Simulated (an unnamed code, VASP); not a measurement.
**One calculation of Pd5I2O, two programs**

POSCAR

```
Pd5I2O
1.0
    0.0000000000      3.9811711700      0.0000000000
    3.9811711700      0.0000000000      0.0000000000
    1.9905850900      1.9905850900     -9.6085534500
Pd I O
5 2 1
Direct
    0.0000000000      0.0000000000      0.0000000000
    0.5889400000      0.0889400000      0.8221200000
    0.0889400000      0.5889400000      0.8221200000
    0.4110600000      0.9110600000      0.1778800000
    0.9110600000      0.4110600000      0.1778800000
    0.1827700000      0.1827700000      0.6344600000
    0.8172300000      0.8172300000      0.3655400000
    0.5000000000      0.5000000000      0.0000000000
```

The input INCAR.step1:

```
ALGO = Normal
EDIFF = 1E-4
ENCUT = 520
GGA = PE
ISMEAR = 1
LASPH = True
LCHARG = False
LREAL = False
LWAVE = True
NBANDS = 45
NELM = 100
PREC = Accurate
SIGMA = 0.0161
```

INCAR.step2

```
ALGO = Normal
EDIFF = 1E-7
ENCUT = 520
ISIF = 2
ISMEAR = 1
ISTART = 1
LASPH = True
LCHARG = False
LMIXTAU = True
LREAL = False
LWAVE = False
METAGGA = R2SCAN
NBANDS = 45
NELM = 100
PREC = Accurate
SIGMA = 0.0161
```

The input KPOINTS:

```
k-points
0
Gamma
  7 7 7
```

Input for the unnamed code:

```yaml
crystal:
  lattice:
    - [0.0, 3.98117117, 0.0]
    - [3.98117117, 0.0, 0.0]
    - [1.99058509, 1.99058509, -9.60855345]
  atoms:
    - { symbol: Pd, position: [0.0, 0.0, 0.0] }
    - { symbol: I, position: [0.18277, 0.18277, 0.63446] }
    - { symbol: I, position: [0.81723, 0.81723, 0.36554] }
    - { symbol: Pd, position: [0.58894, 0.08894, 0.82212] }
    - { symbol: Pd, position: [0.08894, 0.58894, 0.82212] }
    - { symbol: Pd, position: [0.41106, 0.91106, 0.17788] }
    - { symbol: Pd, position: [0.91106, 0.41106, 0.17788] }
    - { symbol: O, position: [0.5, 0.5, 0.0] }
  symmetry: { tolerance: 0.0003 }
kpoints:
  mp_grid: { grid: [7, 7, 7], shift: [0, 0, 0] }
  band_path:
    path:
      - [0.0, 0.0, 0.0]
      - [0.5, 0.5, 0.5]
      - [0.5, 0.5, 0.25]
      - [0.0, 0.5, 0.0]
      - [0.0, 0.0, 0.0]
      - [0.0, 0.0, -0.5]
      - [0.0, 0.47854069, -0.26072965]
      - [0.0, 0.52145931, 0.26072965]
      - [0.0, 0.0, 0.0]
      - [0.5, 0.5, 0.5]
      - [0.47854069, 0.52145931, 0.5]
    npoints: 6
magnetization:
  spin_polarized: false
scf:
  occupations: { method: cold, width: 0.0161 }
  lower_state_search: "off"
  max_iter: 200
hamiltonian:
  pseudopotentials: { kind: paw }
  xc: r2scan
basis:
  ecutwfc: 500
  fft_grid_basis: typed
output:
  forces: true
  stress: true
  eigenvalues: true
  bader: true
  populations: true
  elf: true
  write_potential: true
  volumetric_format: npy
  dos:
    e_range: [-12, 8]
    de: 0.05
    projected: { site_lists: { I: [I], O: [O], Pd: [Pd] } }
checkpoint:
  read: saved_state
```

Alike in both runs: task single point; functional r2SCAN; k mesh 7 × 7 × 7; no spin polarisation.

|  | VASP | unnamed code |
| --- | --- | --- |
| version | VASP 6.6.1 | unnamed code |
| potentials or method | VASP PAW PBE potentials, release 64 (Pd, I, O), cutoff 520 eV | PAW plane waves |
| occupations | methfessel-paxton of order 1, width 0.0161 eV | cold, width 0.0161 eV |
| valence electrons in the cell | 70 | 130 |

```csv
,VASP,unnamed code,unnamed code less VASP
pressure (GPa),4.4,4.1,-0.30
rms of the force components (eV/Å),0.098,0.093,-0.0046
```

VASP's potentials were made for PBE, not for r2SCAN. VASP's potentials hold 70 valence electrons a cell and the unnamed code's 130, so a difference there can come from the potentials and not from the codes. The unnamed code's warnings: structure snapped to symmetry.

Spin-orbit coupling is off throughout.
